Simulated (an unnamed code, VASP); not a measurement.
# WSe2: VASP beside the unnamed code

The input INCAR:

```
SYSTEM = WSe2
PREC     = Accurate       ! precision mode
ENCUT    = 520            ! plane-wave cutoff, eV
EDIFF    = 1E-7           ! SCF threshold, eV
ISMEAR   = 0              ! smearing method
SIGMA    = 0.05           ! smearing width, eV
LREAL    = Auto         
LASPH    = .TRUE.         ! aspherical terms in the spheres
NELM     = 100            ! most SCF steps
ALGO     = Normal         ! electronic algorithm
ISIF     = 2              ! what is computed and relaxed
LWAVE    = .FALSE.        ! write WAVECAR
LCHARG   = .FALSE.        ! write CHGCAR
LDIPOL   = .TRUE.       
IDIPOL   = 3            
DIPOL    = 0.5 0.5 0.439
GGA      = PE             ! functional
IVDW     = 12             ! dispersion correction
NBANDS   = 122            ! bands
```

File KPOINTS:

```
Automatic mesh
0
G
  3 3 1
  0 0 0
```

Contents of POSCAR:

```
WSe2
1.0
    6.5580551291      0.0000000000      0.0000000000
   -3.2790275646      5.6794423413      0.0000000000
    0.0000000000      0.0000000000     29.3291504491
Se W
16 8
Direct
    0.1666666667      0.3333333333      0.2727661688
    0.1666666667      0.8333333333      0.2727661688
    0.6666666667      0.3333333333      0.2727661688
    0.6666666667      0.8333333333      0.2727661688
    0.1666666667      0.3333333333      0.3876261177
    0.1666666667      0.8333333333      0.3876261177
    0.6666666667      0.3333333333      0.3876261177
    0.6666666667      0.8333333333      0.3876261177
    0.3339012109      0.1677548284      0.4909519146
    0.3337448938      0.6673279284      0.4911427190
    0.8336054708      0.1674451124      0.4910825545
    0.8333991961      0.6672271206      0.4909677056
    0.3334136743      0.1670051577      0.6061121970
    0.3330881068      0.6677944341      0.6056444978
    0.8335126747      0.1674062048      0.6060968850
    0.8340395321      0.6675672446      0.6060550093
    0.3333333333      0.1666666667      0.3301961432
    0.3333333333      0.6666666667      0.3301961432
    0.8333333333      0.1666666667      0.3301961432
    0.8333333333      0.6666666667      0.3301961432
    0.1668123087      0.3333157443      0.5485394525
    0.1665591399      0.8346966986      0.5483827147
    0.6667811588      0.3341526387      0.5485946057
    0.6676723630      0.8342363497      0.5485390633
```

Input for the unnamed code:

```yaml
crystal:
  lattice:
    - [6.5580551291, 0.0, 0.0]
    - [-3.2790275646, 5.6794423413, 0.0]
    - [0.0, 0.0, 29.3291504491]
  atoms:
    - { symbol: Se, position: [0.1666666667, 0.3333333333, 0.2727661688] }
    - { symbol: Se, position: [0.1666666667, 0.8333333333, 0.2727661688] }
    - { symbol: Se, position: [0.6666666667, 0.3333333333, 0.2727661688] }
    - { symbol: Se, position: [0.6666666667, 0.8333333333, 0.2727661688] }
    - { symbol: W, position: [0.3333333333, 0.1666666667, 0.3301961432] }
    - { symbol: W, position: [0.3333333333, 0.6666666667, 0.3301961432] }
    - { symbol: W, position: [0.8333333333, 0.1666666667, 0.3301961432] }
    - { symbol: W, position: [0.8333333333, 0.6666666667, 0.3301961432] }
    - { symbol: Se, position: [0.1666666667, 0.3333333333, 0.3876261177] }
    - { symbol: Se, position: [0.1666666667, 0.8333333333, 0.3876261177] }
    - { symbol: Se, position: [0.6666666667, 0.3333333333, 0.3876261177] }
    - { symbol: Se, position: [0.6666666667, 0.8333333333, 0.3876261177] }
    - { symbol: Se, position: [0.3339012109, 0.1677548284, 0.4909519146] }
    - { symbol: Se, position: [0.3337448938, 0.6673279284, 0.491142719] }
    - { symbol: Se, position: [0.8336054708, 0.1674451124, 0.4910825545] }
    - { symbol: Se, position: [0.8333991961, 0.6672271206, 0.4909677056] }
    - { symbol: W, position: [0.1668123087, 0.3333157443, 0.5485394525] }
    - { symbol: W, position: [0.1665591399, 0.8346966986, 0.5483827147] }
    - { symbol: W, position: [0.6667811588, 0.3341526387, 0.5485946057] }
    - { symbol: W, position: [0.667672363, 0.8342363497, 0.5485390633] }
    - { symbol: Se, position: [0.3334136743, 0.1670051577, 0.606112197] }
    - { symbol: Se, position: [0.3330881068, 0.6677944341, 0.6056444978] }
    - { symbol: Se, position: [0.8335126747, 0.1674062048, 0.606096885] }
    - { symbol: Se, position: [0.8340395321, 0.6675672446, 0.6060550093] }
basis:
  ecutwfc: 420
kpoints:
  mp_grid: { grid: [3, 3, 1] }
hamiltonian:
  xc: pbe
  dispersion: d3bj
scf:
  occupations: { method: gaussian, width: 0.05 }
output:
  forces: true
  eigenvalues: true
  write_density: true
  volumetric_format: npy
efield:
  axis: 3
  dipole_correction: true
  ramp_width: 0.04
```

Alike in both runs: task single point; functional PBE; dispersion D3(BJ); k mesh 3 × 3 × 1; occupations gaussian, width 0.05 eV; no spin polarisation.

```csv
,VASP,unnamed code
version,VASP 6.6.1,unnamed code
potentials or method,"VASP PAW PBE potentials, release 64 (Se, W_sv)","scalar-relativistic, plane waves, PAW"
plane-wave cutoff (eV),520,420
valence electrons in the cell,208,368
```

VASP gave:

* gap on the k mesh at the Fermi level (eV): 1.28
* least direct gap on the mesh (eV): 1.36
* rms of the force components (eV/Å): 0.036

**Question.** Estimate the unnamed code's values.

**Answer.** gap on the k mesh at the Fermi level (eV): 1.29; least direct gap on the mesh (eV): 1.36; rms of the force components (eV/Å): 0.019.

VASP's potentials hold 208 valence electrons a cell and the unnamed code's 368, so a difference there can come from the potentials and not from the codes.

Spin-orbit coupling is off throughout.

Cost of the runs:

- unnamed code: 57 s of wall time on 4 threads of an Arm Neoverse V1, started by `dft run input.yaml --threads 4 --pin off --max-ram 10240MiB --backend cpu --events-out ev --progress --plain --runs-dir out`.

Each time is that of a single run on a host shared with other jobs, which can slow it. A run may also have computed things that aren't shown. The unnamed code was a development build.
